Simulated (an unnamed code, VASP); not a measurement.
# MnPt3: VASP beside the unnamed code

Contents of INCAR:

```
  PREC = Accurate
  ENCUT = 520
  EDIFF = 1E-6
  ISMEAR = 0
  SIGMA = 0.05
  LREAL = F
  LASPH = T
  NELM = 150
  ALGO = Fast
  ISIF = 2
  LWAVE = F
  LCHARG = F
  ISPIN = 2
  MAGMOM = 3.5 -3.5 0 0 0 0 0 0
  LORBIT = 11
  LMAXMIX = 4
  NBANDS = 57
```

File KPOINTS:

```
regular mesh
0
Gamma
  8 8 8
```

Contents of POSCAR:

```
MnPt3
1.0
    0.0000000000      3.8422971783      3.8422971783
    3.8422971783      0.0000000000      3.8422971783
    3.8422971783      3.8422971783      0.0000000000
Mn Pt
2 6
Direct
    0.0000000000      0.0000000000      0.0000000000
    0.5000000000      0.5000000000      0.5000000000
    0.5000000000      0.0000000000      0.0000000000
    0.0000000000      0.5000000000      0.0000000000
    0.0000000000      0.0000000000      0.5000000000
    1.0000000000      0.5000000000      0.5000000000
    0.5000000000      1.0000000000      0.5000000000
    0.5000000000      0.5000000000      1.0000000000
```

Input for the unnamed code:

```yaml
crystal:
  lattice:
    - [0.0, 3.8422971783, 3.8422971783]
    - [3.8422971783, 0.0, 3.8422971783]
    - [3.8422971783, 3.8422971783, 0.0]
  atoms:
    - { symbol: Mn, position: [0.0, 0.0, 0.0], spin: 3.5 }
    - { symbol: Pt, position: [0.5, 0.0, 0.0] }
    - { symbol: Pt, position: [0.0, 0.5, 0.0] }
    - { symbol: Pt, position: [0.0, 0.0, 0.5] }
    - { symbol: Mn, position: [0.5, 0.5, 0.5], spin: -3.5 }
    - { symbol: Pt, position: [1.0, 0.5, 0.5] }
    - { symbol: Pt, position: [0.5, 1.0, 0.5] }
    - { symbol: Pt, position: [0.5, 0.5, 1.0] }
basis:
  ecutwfc: 420
  ecutrho_ratio: 4
kpoints:
  mp_grid: { grid: [8, 8, 8] }
hamiltonian:
  xc: lda
scf:
  occupations: { method: gaussian, width: 0.05 }
  lower_state_search: "off"
output:
  forces: true
  stress: true
  eigenvalues: true
  populations: true
magnetization:
  spin_polarized: true
```

Alike in both runs: task single point; functional LDA; k mesh 8 × 8 × 8; occupations gaussian, width 0.05 eV; collinear spin.

|  | VASP | unnamed code |
| --- | --- | --- |
| version | VASP 6.6.1 | unnamed code |
| potentials or method | VASP PAW LDA potentials, release 64 (Mn_pv, Pt) | scalar-relativistic, plane waves, PAW |
| plane-wave cutoff (eV) | 520 | 420 |
| valence electrons in the cell | 86 | 138 |

```tsv
	VASP	unnamed code	unnamed code less VASP
gap on the k mesh at the Fermi level (eV)	none	none	-
pressure (GPa)	-0.2	-0.4	-0.26
net moment per atom (μB)	0.00	0.00	0.000
size of the moment on the site where the two differ most (μB)	3.36	3.43	+0.065
```

LDA's correlation is that of Perdew and Zunger in VASP and of Perdew and Wang (1992) in the unnamed code. Site moments also hang on the region over which each program counts them. A gap of «none» marks a metal or a gap that the smearing closes. VASP's potentials hold 86 valence electrons a cell and the unnamed code's 138, so a difference there can come from the potentials and not from the codes.

Spin-orbit coupling is off throughout.

Time and hardware:

|  | VASP | unnamed code |
| --- | --- | --- |
| wall time | not given | 36 s |
| run on | 1 core | 2 threads |
| processor | Intel Xeon Platinum 8259CL (Skylake/Cascade Lake) | Arm Neoverse N1 |
| launch command | `mpirun -np 1 vasp_std > vasp.out` | `dft run input.yaml --threads 2 --pin off --max-ram 5120MiB --backend cpu --events-out ev --progress --plain --runs-dir out` |

Each time is that of a single run on a host shared with other jobs, which can slow it. A time includes anything else that the run computed. The unnamed code was a development build. These times show the scale of the cost.
